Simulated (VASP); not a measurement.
The system is RbCaZnC6N6.

```
Rb Ca Zn C N
1.0
     0.00000    5.29700    5.29700
     5.29700    0.00000    5.29700
     5.29700    5.29700    0.00000
Rb Ca Zn C N
1 1 1 6 6
Direct
  0.75000 0.75000 0.75000
  0.50000 0.50000 0.50000
  0.00000 0.00000 0.00000
  0.81905 0.18095 0.18095
  0.18095 0.18095 0.81905
  0.81905 0.18095 0.81905
  0.18095 0.81905 0.81905
  0.81905 0.81905 0.18095
  0.18095 0.81905 0.18095
  0.70861 0.29139 0.29139
  0.29139 0.29139 0.70861
  0.70861 0.29139 0.70861
  0.29139 0.70861 0.70861
  0.70861 0.70861 0.29139
  0.29139 0.70861 0.29139
```

```yaml
Program: VASP 6.6.1
Task: relaxation of cell and atoms
Functional: PBE
Potentials_or_basis: VASP PAW PBE potentials, release 64 (Rb_sv, Ca_sv, Zn, C, N)
Cutoff: 600 eV
k_mesh: 4 × 4 × 4
Occupations: gaussian, width 0.1 eV
Spin: no spin polarisation
```

At the start: pressure 11.4 GPa; volume 19.82 Å³/atom.

Where does the relaxation end?

Over 24 steps the energy falls by 190.4 meV/atom and the volume is 25.33 Å³/atom (+27.8 %); space group F-43m (No. 216, to 0.1 Å) before and after.

Step by step:
```
step  energy change (eV)  largest force (eV/Å)  pressure (GPa)  volume (Å³)
   1              0.0000                2.6109           11.36       297.25
   2              5.4352               24.0077           21.38       361.87
   3             -0.8911                5.0119           13.13       315.24
   4             -2.0346                3.2176            7.71       336.32
   5             -2.8125                0.8984            1.35       372.13
   6             -2.8385                0.4634            0.30       379.87
   7             -2.8388                0.3871            0.13       381.24
   8             -2.8424                0.1343            0.01       380.09
   9             -2.8428                0.2101           -0.04       379.59
  10             -2.8442                0.1775            0.03       379.08
  11             -2.8466                0.0947            0.20       377.80
  12             -2.8459                0.1773            0.53       375.24
  13             -2.8472                0.1254            0.33       376.77
  14             -2.8487                0.1669            0.20       376.76
  15             -2.8489                0.2247            0.15       376.75
  16             -2.8499                0.1903            0.17       376.82
  17             -2.8522                0.0876            0.24       377.04
  18             -2.8528                0.1148            0.38       377.46
  19             -2.8532                0.0338            0.32       377.29
  20             -2.8539                0.0435            0.24       377.71
  21             -2.8542                0.1529            0.09       378.44
  22             -2.8546                0.1317            0.09       378.73
  23             -2.8553                0.0668            0.09       379.61
  24             -2.8554                0.0395            0.08       379.99
```

Final structure:
```
Rb Ca Zn C N
1.0
     0.00000    5.74882    5.74882
     5.74882    0.00000    5.74882
     5.74882    5.74882    0.00000
Rb Ca Zn C N
1 1 1 6 6
Direct
  0.75000 0.75000 0.75000
  0.50000 0.50000 0.50000
  0.00000 0.00000 0.00000
  0.81423 0.18577 0.18577
  0.18577 0.18577 0.81423
  0.81423 0.18577 0.81423
  0.18577 0.81423 0.81423
  0.81423 0.81423 0.18577
  0.18577 0.81423 0.18577
  0.71233 0.28767 0.28767
  0.28767 0.28767 0.71233
  0.71233 0.28767 0.71233
  0.28767 0.71233 0.71233
  0.71233 0.71233 0.28767
  0.28767 0.71233 0.28767
```

Caveat: the volume moved by over 15 % at a fixed basis, so the end points are rough; an odd number of electrons without spin polarisation forces a metal; a magnetic or distorted state may lie lower.

Timing: the PBE cell relaxation behind this (15 atoms in its input) needed 38 min on one MPI rank of Intel Xeon 6975P-C (Granite Rapids). Command: `mpirun -np 1 vasp_std > vasp.out`. The host was shared, so the time is rough.
